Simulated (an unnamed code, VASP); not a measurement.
## Ti6H: VASP beside the unnamed code

```
Ti H
1.0
     5.66395    0.00000    0.00000
     0.00000    4.57935    0.00000
     0.00000    0.00000   24.55069
Ti H
12 2
Direct
  0.25000 0.00000 0.16293
  0.75000 0.00000 0.16293
  0.00000 0.50000 0.21677
  0.50000 0.50000 0.21677
  0.25000 0.00000 0.27062
  0.75000 0.00000 0.27062
  0.25000 0.50000 0.32566
  0.75000 0.50000 0.32566
  0.00000 0.00000 0.37797
  0.50000 0.00000 0.37797
  0.25000 0.50000 0.42975
  0.75000 0.50000 0.42975
  0.89574 0.00000 0.53565
  0.10426 0.00000 0.53565
```

Alike in both runs: task single point; functional PBE; k mesh 5 × 6 × 1; occupations gaussian, width 0.1 eV; no spin polarisation.

```csv
,VASP,unnamed code
version,VASP 6.6.1,unnamed code
potentials or method,"VASP PAW PBE potentials, release 64 (Ti_sv, H)","scalar-relativistic, plane waves, PAW"
plane-wave cutoff (eV),520,420
valence electrons in the cell,146,146
```

```csv
,VASP,unnamed code,unnamed code less VASP
gap on the k mesh at the Fermi level (eV),none,none,-
rms of the force components (eV/Å),0.938,0.938,-0.0006
"work function, face that differs most (eV)",3.38,3.38,-0.001
```

Atom by atom the forces differ by 0.004 eV/Å (rms over components). A gap of «none» marks a metal or a gap that the smearing closes.

Run times:

|  | VASP | unnamed code |
| --- | --- | --- |
| wall time | not given | 53 s |
| run on | 1 core | 4 threads |
| processor | AMD EPYC 7R13 | Arm Neoverse N1 |
| launch command | `mpirun -np 1 vasp_std > vasp.out` | `dft run input.yaml --threads 4 --pin off --max-ram 12288MiB --backend cpu --events-out ev --progress --plain --runs-dir out` |

Each run was timed once on a shared host, so it is rough. A run may also have computed things that aren't shown. The unnamed code was a development build. These times show the scale of the cost.
